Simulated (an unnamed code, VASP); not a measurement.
**Two plane-wave programs on SiC**

Contents of INCAR:

```
SYSTEM = SiC
  PREC = Accurate
  ENCUT = 520
  EDIFF = 1E-6
  ISMEAR = 0
  SIGMA = 0.05
  LREAL = .FALSE.
  LASPH = .TRUE.
  NELM = 60
  ALGO = Normal
  ISIF = 2
  LWAVE = .FALSE.
  LCHARG = .FALSE.
  GGA = PE
  NBANDS = 26
```

The input KPOINTS:

```
regular mesh
0
G
  10 10 3
  0 0 0
```

File POSCAR:

```
SiC
1.0
   -3.0917664073      0.0000000000      0.0000000000
    1.5458832036     -2.6775482513      0.0000000000
   -0.7730961901      0.4463472935     10.1480423548
Si C
4 4
Direct
    0.5156311713      0.4843688287      0.9060317656
    0.5989811713      0.4010188287      0.4060317656
    0.3073228380      0.6926771620      0.1560317656
    0.2239728380      0.7760271620      0.6560317656
    0.6510021620      0.3489978380      0.0939682344
    0.5676521620      0.4323478380      0.5939682344
    0.2759938287      0.7240061713      0.3439682344
    0.1926438287      0.8073561713      0.8439682344
```

Input for the unnamed code:

```yaml
crystal:
  lattice:
    - [-3.0917664073, 0.0, 0.0]
    - [1.5458832036, -2.6775482513, 0.0]
    - [-0.7730961901, 0.4463472935, 10.1480423548]
  atoms:
    - { symbol: Si, position: [0.5156311713, 0.4843688287, 0.9060317656] }
    - { symbol: Si, position: [0.5989811713, 0.4010188287, 0.4060317656] }
    - { symbol: Si, position: [0.307322838, 0.692677162, 0.1560317656] }
    - { symbol: Si, position: [0.223972838, 0.776027162, 0.6560317656] }
    - { symbol: C, position: [0.651002162, 0.348997838, 0.0939682344] }
    - { symbol: C, position: [0.567652162, 0.432347838, 0.5939682344] }
    - { symbol: C, position: [0.2759938287, 0.7240061713, 0.3439682344] }
    - { symbol: C, position: [0.1926438287, 0.8073561713, 0.8439682344] }
basis:
  ecutwfc: 420
kpoints:
  mp_grid: { grid: [10, 10, 3] }
hamiltonian:
  xc: pbe
scf:
  occupations: { method: gaussian, width: 0.05 }
output:
  forces: true
  stress: true
  eigenvalues: true
```

Alike in both runs: task single point; functional PBE; k mesh 10 × 10 × 3; occupations gaussian, width 0.05 eV; no spin polarisation.

|  | VASP | unnamed code |
| --- | --- | --- |
| version | VASP 6.6.1 | unnamed code |
| potentials or method | VASP PAW PBE potentials, release 64 (Si, C) | scalar-relativistic, plane waves, PAW |
| plane-wave cutoff (eV) | 520 | 420 |
| valence electrons in the cell | 32 | 32 |

The unnamed code gave:

- gap on the k mesh at the Fermi level (eV): 1.22
- least direct gap on the mesh (eV): 2.63
- pressure (GPa): -1.1
- traceless stress, the component that is largest in VASP (GPa): 6.88
- rms of the force components (eV/Å): 0.520

Question: Estimate VASP's values.

Answer: gap on the k mesh at the Fermi level (eV): 1.22; least direct gap on the mesh (eV): 2.63; pressure (GPa): -1.2; traceless stress, the component that is largest in VASP (GPa): 6.90; rms of the force components (eV/Å): 0.520.

Atom by atom the forces differ by 0.003 eV/Å (rms over components).

Run times:

|  | unnamed code | VASP |
| --- | --- | --- |
| wall time | 3.7 s | not given |
| run on | 2 threads | 1 core |
| processor | Intel Xeon 6975P-C (Granite Rapids) | Intel Xeon 6975P-C (Granite Rapids) |
| launch command | `dft run input.yaml --threads 2 --pin off --max-ram 5120MiB --backend cpu --events-out ev --progress --plain --runs-dir out` | `mpirun -np 1 vasp_std > vasp.out` |

Each time is that of a single run on a shared host, so it is rough. A time includes anything else that the run computed. The unnamed code was a development build. These times show the scale of the cost.
